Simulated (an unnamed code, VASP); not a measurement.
Ga4As3P in VASP and in the unnamed code

```
CELL_PARAMETERS angstrom
4.01887 0.00000 0.00000
0.00000 4.01887 0.00000
0.00000 0.00000 11.37135
ATOMIC_POSITIONS crystal
Ga 0.50000 0.00000 0.61815
Ga 0.00000 0.50000 0.87260
Ga 0.50000 0.00000 0.12740
Ga 0.00000 0.50000 0.38185
P 0.00000 0.00000 0.50000
As 0.00000 0.00000 0.00000
As 0.50000 0.50000 0.25457
As 0.50000 0.50000 0.74543
```

Alike in both runs: functional PBE; k mesh 10 × 10 × 4; occupations gaussian, width 0.02 eV; no spin polarisation.

The unnamed code relaxed the structure, and its values are those at the end. VASP's run is a single point on that final structure, the one shown.

|  | VASP | unnamed code |
| --- | --- | --- |
| version | VASP 6.6.1 | unnamed code |
| potentials or method | VASP PAW PBE potentials, release 64 (Ga_d, P, As) | scalar-relativistic, plane waves, PAW |
| plane-wave cutoff (eV) | 520 | 420 |
| valence electrons in the cell | 72 | 102 |

The unnamed code gave:

```
gap on the k mesh at the Fermi level (eV) : 0.47
least direct gap on the mesh (eV)         : 0.47
pressure (GPa)                            : 0.0
rms of the force components (eV/Å)        : 0.000
```

**Question.** Which values does VASP return?

**Answer.** gap on the k mesh at the Fermi level (eV): 0.47; least direct gap on the mesh (eV): 0.47; pressure (GPa): 0.1; rms of the force components (eV/Å): 0.004.

VASP's potentials hold 72 valence electrons a cell and the unnamed code's 102, so a difference there can come from the potentials and not from the codes.

How long it took:

- unnamed code: 99 s of wall time on 1 thread of an AMD EPYC 9R45 (Zen 5), started by `dft run input.yaml --threads 1 --pin off --max-ram 2560MiB --backend cpu --events-out ev --progress --plain --runs-dir out`.

Each time is that of a single run on a shared host, so it is rough. The unnamed code's time covers its whole relaxation, of 4 steps. The unnamed code was a development build. These times show the scale of the cost.
